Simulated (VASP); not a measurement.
Here is a VASP 6.6.1 calculation.

File INCAR:

```
PREC = Accurate
ENCUT = 520
EDIFF = 1E-7
ISMEAR = -1
SIGMA = 0.01
LREAL = Auto
LASPH = True
NELM = 120
ALGO = Normal
ISIF = 2
LWAVE = False
LCHARG = False
GGA = PE
IBRION = 2
NSW = 90
EDIFFG = -0.02
NELECT = 268.0
GGA_COMPAT = False
NELMIN = 4
```

KPOINTS

```
Automatic mesh
0
Gamma
  1 1 1
```

Contents of POSCAR:

```
BeZn14O16
1.0
    6.5598299800      0.0000000000      0.0000000000
   -3.2799149900      5.6809794100      0.0000000000
    0.0000000000      0.0000000000     10.5880969600
Be Zn O
1 14 16
Direct
    0.3333333300      0.1666666700      0.2503066000
    0.1666666700      0.3333333300      0.0003066000
    0.3333333300      0.1666666700      0.7503066000
    0.1666666700      0.3333333300      0.5003066000
    0.3333333300      0.6666666700      0.2503066000
    0.1666666700      0.8333333300      0.0003066000
    0.3333333300      0.6666666700      0.7503066000
    0.1666666700      0.8333333300      0.5003066000
    0.8333333300      0.1666666700      0.2503066000
    0.6666666700      0.3333333300      0.0003066000
    0.8333333300      0.1666666700      0.7503066000
    0.8333333300      0.6666666700      0.2503066000
    0.6666666700      0.8333333300      0.0003066000
    0.8333333300      0.6666666700      0.7503066000
    0.6666666700      0.8333333300      0.5003066000
    0.3333333300      0.1666666700      0.4398484000
    0.1666666700      0.3333333300      0.1898484000
    0.3333333300      0.1666666700      0.9398484000
    0.1666666700      0.3333333300      0.6898484000
    0.3333333300      0.6666666700      0.4398484000
    0.1666666700      0.8333333300      0.1898484000
    0.3333333300      0.6666666700      0.9398484000
    0.1666666700      0.8333333300      0.6898484000
    0.8333333300      0.1666666700      0.4398484000
    0.6666666700      0.3333333300      0.1898484000
    0.8333333300      0.1666666700      0.9398484000
    0.6666666700      0.3333333300      0.6898484000
    0.8333333300      0.6666666700      0.4398484000
    0.6666666700      0.8333333300      0.1898484000
    0.8333333300      0.6666666700      0.9398484000
    0.6666666700      0.8333333300      0.6898484000
```

Potentials or basis: VASP PAW PBE potentials, release 64 (Be, Zn, O).

Launch:

```console
$ cat potpaw_PBE.64/Be/POTCAR potpaw_PBE.64/Zn/POTCAR potpaw_PBE.64/O/POTCAR > POTCAR
$ mpirun -np 1 vasp_gam > vasp.out
```

(1) What does it give for the energy gained by relaxing?

Answers

(1) 84.0 meV/atom.

Caveat: the k points lie up to 1.11 Å⁻¹ apart; the cell carries a net charge on a neutralising background, which shifts energy and pressure.

Cost: the PBE relaxation behind this (31 atoms in its input) needed 49 min of wall time on one MPI rank of AMD EPYC 7R43 (Zen 3). The host was shared, so the time is rough.
